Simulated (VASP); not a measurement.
# AlCo (P4/mmm) in VASP: further runs, part 2 of 2

VASP 6.6.1. Earlier steps stand in the parts before.

## (5) Single point, PBEsol (strain +0.015 along x and y, -0.015 along z)

File INCAR:

```
ALGO = Normal
EDIFF = 1E-7
ENCUT = 520
GGA = PS
ISIF = 2
ISMEAR = 0
LASPH = True
LCHARG = False
LREAL = False
LWAVE = False
NBANDS = 13
NELM = 100
PREC = Accurate
SIGMA = 0.15
```

File KPOINTS:

```
k-points
0
Gamma
  16 16 16
```

File POSCAR:

```
AlCo
1.0
    2.8616942581      0.0000000000      0.0000000000
    0.0000000000      2.8616942581      0.0000000000
    0.0000000000      0.0000000000      2.7771121618
Al Co
1 1
Direct
    0.0000000000      0.0000000000      0.0000000000
    0.5000000000      0.5000000000      0.5000000000
```

Potentials or basis: VASP PAW PBE potentials, release 64 (Al, Co).

On the command line:

```bash
$ cat potpaw_PBE.64/Al/POTCAR potpaw_PBE.64/Co/POTCAR > POTCAR
$ mpirun -np 1 vasp_std > vasp.out
```

OUTCAR:

```text
EDIFF = 1E-7
   ENCUT = 520
   GGA = PS
   ISIF = 2
   ISMEAR = 0
   LASPH = True
   LREAL = False
   NELM = 100
   PREC = Accurate

 ion  position               nearest neighbor table
   1  0.000  0.000  0.000-   2 2.45   2 2.45   2 2.45   2 2.45   2 2.45   2 2.45   2 2.45   2 2.45

   2  0.500  0.500  0.500-   1 2.45   1 2.45   1 2.45   1 2.45   1 2.45   1 2.45   1 2.45   1 2.45

  LATTYP: Found a simple tetragonal cell.
 ALAT       =     2.8616942581
 C/A-ratio  =     0.9704433498

  Lattice vectors:

 A1 = (   2.8616942581,   0.0000000000,   0.0000000000)
 A2 = (   0.0000000000,   2.8616942581,   0.0000000000)
 A3 = (   0.0000000000,   0.0000000000,   2.7771121618)

Analysis of symmetry for initial positions (statically):
=====================================================================
 Subroutine PRICEL returns:
 Original cell was already a primitive cell.

 Routine SETGRP: Setting up the symmetry group for a
 simple tetragonal supercell.

 Subroutine GETGRP returns: Found 16 space group operations
 (whereof 16 operations were pure point group operations)
 out of a pool of 16 trial point group operations.

The static configuration has the point symmetry D_4h.

Analysis of symmetry for dynamics (positions and initial velocities):
=====================================================================
 Subroutine PRICEL returns:
 Original cell was already a primitive cell.

 Routine SETGRP: Setting up the symmetry group for a
 simple tetragonal supercell.

 Subroutine GETGRP returns: Found 16 space group operations
 (whereof 16 operations were pure point group operations)
 out of a pool of 16 trial point group operations.

The dynamic configuration has the point symmetry D_4h.

 Subroutine INISYM returns: Found 16 space group operations
 (whereof 16 operations are pure point group operations),
 and found     1 'primitive' translations

----------------------------------------------------------------------------------------

                                     Primitive cell

[... 121 lines left out ...]
 non-spin polarized calculation
 Gauss-broadening in eV      SIGMA  =   0.15
  energy-cutoff  :      520.00
  volume of cell :       22.74
 maximum number of plane-waves:       630
 NGX is ok and might be reduce to    24
   NGX = 11   NGY = 11   NGZ = 11

 number of electron      12.0000001 magnetization

 Free energy of the ion-electron system (eV)
  ---------------------------------------------------
  ext. energy  EPLUGINS =         0.00000000
  ---------------------------------------------------
  free energy    TOTEN  =       -13.07636376 eV

  energy without entropy =      -13.06587616  energy(sigma->0) =      -13.07111996

 E-fermi :  10.6522     XC(G=0): -12.4709

 val. band max:       10.6447481294   @ k =   0.5000   0.3125   0.0000
 cond. band min:      10.6673379514   @ k =   0.5000   0.3125   0.0625
 fundamental gap:      0.0225898220
 Fermi energy:        10.6521549760

 k-point     1 :       0.0000    0.0000    0.0000
  band No.  band energies     occupation
      1      -0.5045      2.00000
      2       7.5952      2.00000
      3       7.6500      2.00000
      4       9.7689      2.00000
      5       9.8935      2.00000
      6       9.8935      2.00000
      7      16.3695      0.00000
      8      16.3695      0.00000
      9      17.4901      0.00000
     10      19.4027      0.00000
     11      19.5802      0.00000
     12      26.2045      0.00000
     13      32.0427      0.00000
[... 354 lines left out ...]
  band No.  band energies     occupation
      1       3.9001      2.00000
      2       4.2200      2.00000
      3       8.2699      2.00000
      4       8.7549      2.00000
      5       9.1214      2.00000
      6       9.8822      2.00000
      7      10.7559      0.32811
      8      17.9286      0.00000
      9      19.0426      0.00000
     10      22.4990      0.00000
     11      22.6320      0.00000
     12      23.1362      0.00000
     13      27.2815      0.00000

 [... further k-points ...]

------------------------ aborting loop because EDIFF is reached ----------------------------------------

  FORCE on cell =-STRESS in cart. coord.  units (eV):
  Direction    XX          YY          ZZ          XY          YZ          ZX
  --------------------------------------------------------------------------------------
  -------------------------------------------------------------------------------------
  Total       -0.5364558     -0.5364558      0.2837486      0.0000000      0.0000000      0.0000000
  in kB      -37.7924157    -37.7924157     19.9896181      0.0000000      0.0000000      0.0000000
  external PRESSURE =     -18.5317377 kB  Pullay stress =       0.0000000 kB

 VOLUME and BASIS-vectors are now :
 -----------------------------------------------------------------------------
  energy-cutoff  :      520.00
  volume of cell :       22.74
      direct lattice vectors                 reciprocal lattice vectors
     2.861694258  0.000000000  0.000000000     0.349443340  0.000000000  0.000000000
     0.000000000  2.861694258  0.000000000     0.000000000  0.349443340  0.000000000
     0.000000000  0.000000000  2.777112162     0.000000000  0.000000000  0.360086285

 POSITION                                       TOTAL-FORCE (eV/Angst)
 -----------------------------------------------------------------------------------
      0.00000      0.00000      0.00000         0.000000      0.000000      0.000000
      1.43085      1.43085      1.38856         0.000000      0.000000      0.000000
 -----------------------------------------------------------------------------------
    total drift:                                0.000000     -0.000000     -0.000000

  FREE ENERGIE OF THE ION-ELECTRON SYSTEM (eV)
  ---------------------------------------------------
  free  energy   TOTEN  =       -13.0763637617 eV

  energy  without entropy=      -13.0658761575  energy(sigma->0) =      -13.07111996
```

OSZICAR:

```text
N       E                     dE             d eps       ncg     rms          rms(c)
DAV:   1     0.354691751873E+02    0.35469E+02   -0.52328E+03 10711   0.972E+02
DAV:   2    -0.133224707747E+02   -0.48792E+02   -0.44414E+02 11060   0.173E+02
DAV:   3    -0.149632640638E+02   -0.16408E+01   -0.16287E+01 12885   0.366E+01
DAV:   4    -0.149873905384E+02   -0.24126E-01   -0.24120E-01 12308   0.402E+00
DAV:   5    -0.149882129558E+02   -0.82242E-03   -0.82240E-03 13295   0.811E-01    0.135E+01
DAV:   6    -0.179648520132E+02   -0.29766E+01   -0.66389E+01 12140   0.104E+02    0.182E+01
DAV:   7    -0.131238083752E+02    0.48410E+01   -0.31084E+01 12400   0.659E+01    0.192E+00
DAV:   8    -0.130912736240E+02    0.32535E-01   -0.18837E-01 12228   0.326E+00    0.117E+00
DAV:   9    -0.130768195359E+02    0.14454E-01   -0.21244E-02 14075   0.172E+00    0.301E-01
DAV:  10    -0.130763848003E+02    0.43474E-03   -0.42843E-04 12763   0.165E-01    0.139E-01
DAV:  11    -0.130763643306E+02    0.20470E-04   -0.22369E-05 13504   0.402E-02    0.996E-03
DAV:  12    -0.130763638280E+02    0.50267E-06   -0.17469E-06 14272   0.128E-02    0.500E-03
DAV:  13    -0.130763637617E+02    0.66299E-07   -0.12142E-07  8912   0.287E-03
   1 F= -.13076364E+02 E0= -.13071120E+02  d E =-.104876E-01
```

stdout:

```text
POSCAR found type information on POSCAR AlCo
 POSCAR found :  2 types and       2 ions
 scaLAPACK will be used
 -----------------------------------------------------------------------------
|                                                                             |
|                                                                             |
|     You enforced a specific xc type in the INCAR file but a different       |
|     I HOPE YOU KNOW WHAT YOU ARE DOING!                                     |
|                                                                             |
 -----------------------------------------------------------------------------

 LDA part: xc-table for (Slater+PW92), standard interpolation
 POSCAR, INCAR and KPOINTS ok, starting setup
 FFT: planning ... GRIDC
 FFT: planning ... GRID_SOFT
 FFT: planning ... GRID
 WAVECAR not read
 entering main loop
```

It took 1.7 min on 1 thread of Intel Xeon 8259CL, shared host; peak memory 0.24 GiB.

Results:

| Item | Value |
| --- | --- |
| Free energy | -13.0764 eV |
| Pressure | -1.9 GPa |
| Band gap on the k mesh | zero (bands 6 and 7 overlap by 2.66 eV) |

Caveat: the cell differs from its parent crystal (strain +0.015 along x and y, -0.015 along z); the PAW data sets were made with another functional, which shifts forces and pressure a little; the run has no spin polarisation.

## (6) Single point, PBEsol (strain +0.000 along x and y, +0.030 along z)

File INCAR:

```
SYSTEM = AlCo
PREC = Accurate ; ENCUT = 520
EDIFF = 1E-7 ; ISMEAR = 0
SIGMA = 0.15 ; LREAL = .FALSE.
LASPH = .TRUE. ; NELM = 80
ALGO = Normal ; ISIF = 2
LWAVE = .FALSE. ; LCHARG = .TRUE.
GGA = PS ; LELF = .TRUE.
LVHAR = .TRUE. ; NBANDS = 13
```

File KPOINTS:

```
regular mesh
0
G
  16 16 16
  0 0 0
```

File POSCAR:

```
AlCo
1.0
    2.8194032100      0.0000000000      0.0000000000
    0.0000000000      2.8194032100      0.0000000000
    0.0000000000      0.0000000000      2.9039853063
Al Co
1 1
Direct
    0.0000000000      0.0000000000      0.0000000000
    0.5000000000      0.5000000000      0.5000000000
```

Potentials or basis: VASP PAW PBE potentials, release 64 (Al, Co).

On the command line:

```bash
$ cat potpaw_PBE.64/Al/POTCAR potpaw_PBE.64/Co/POTCAR > POTCAR
$ mpirun -np 1 vasp_std > vasp.out
```

Wall time 2 min (1 thread of Intel Xeon 8259CL, shared host); peak memory 0.25 GiB.

It converged, with:

```yaml
Free_energy: -13.0714 eV
Pressure: -4.5 GPa
Band_gap_on_the_k_mesh: zero (bands 6 and 7 overlap by 2.59 eV)
```

Stress tensor (GPa, compression positive):
```
-3.25  0.00  0.00
 0.00 -3.25  0.00
 0.00  0.00 -7.08
```

Levels at points of the mesh, in eV from the Fermi level:
```csv
k point,band 2,band 3,band 4,band 5,band 6,band 7,band 8,band 9,band 10,band 11
"(0.00, 0.00, 0.00)",-2.97,-2.93,-0.81,-0.81,-0.70,5.31,6.38,6.38,8.67,8.91
"(0.50, 0.00, 0.00)",-6.57,-2.34,-1.80,-1.58,-0.69,0.30,8.44,10.02,11.00,11.28
"(0.50, 0.50, 0.00)",-3.01,-2.50,-2.50,-1.55,-1.55,-0.15,2.64,3.74,12.35,15.40
"(0.00, 0.00, 0.50)",-6.67,-2.40,-1.60,-1.60,-0.61,0.03,8.47,10.91,10.91,11.81
"(0.50, 0.00, 0.50)",-3.07,-2.79,-2.61,-1.41,-1.38,-0.25,2.37,3.47,13.09,15.96
"(0.50, 0.50, 0.50)",-3.89,-3.89,-0.23,-0.12,2.34,2.45,2.45,4.21,5.31,5.31
```

Caveat: the cell differs from its parent crystal (strain +0.000 along x and y, +0.030 along z); the cell stands under tension; the PAW data sets were made with another functional, which shifts forces and pressure a little; the run has no spin polarisation. Spin polarisation is off, so any magnetic state and its effect on volume and gap are missing.

## (7) Overview

| cell | gap on the mesh (eV) | pressure (GPa) |
| --- | --- | --- |
| a = 2.777, b = 2.777, c = 2.904 Å, 2 atoms | none | 0.7 |
| a = 2.862, b = 2.862, c = 2.735 Å, 2 atoms | none | 1.2 |
| a = 2.819, b = 2.819, c = 2.862 Å, 2 atoms | none | -2.1 |
| a = 2.862, b = 2.862, c = 2.777 Å, 2 atoms | none | -1.9 |
| a = 2.819, b = 2.819, c = 2.904 Å, 2 atoms | none | -4.5 |

Alike in all rows: task single point; level PBEsol; potentials or basis VASP PAW PBE potentials, release 64 (Al, Co); no spin polarisation; k mesh 16 × 16 × 16; cutoff (eV) 520; smearing gaussian 0.15 eV.

Caveats: the PAW data sets were made with another functional, which shifts forces and pressure a little; the run has no spin polarisation; the cell stands under tension (at least some runs).

Total energies depend on the potentials used, so only differences within one code and one set of settings carry meaning.
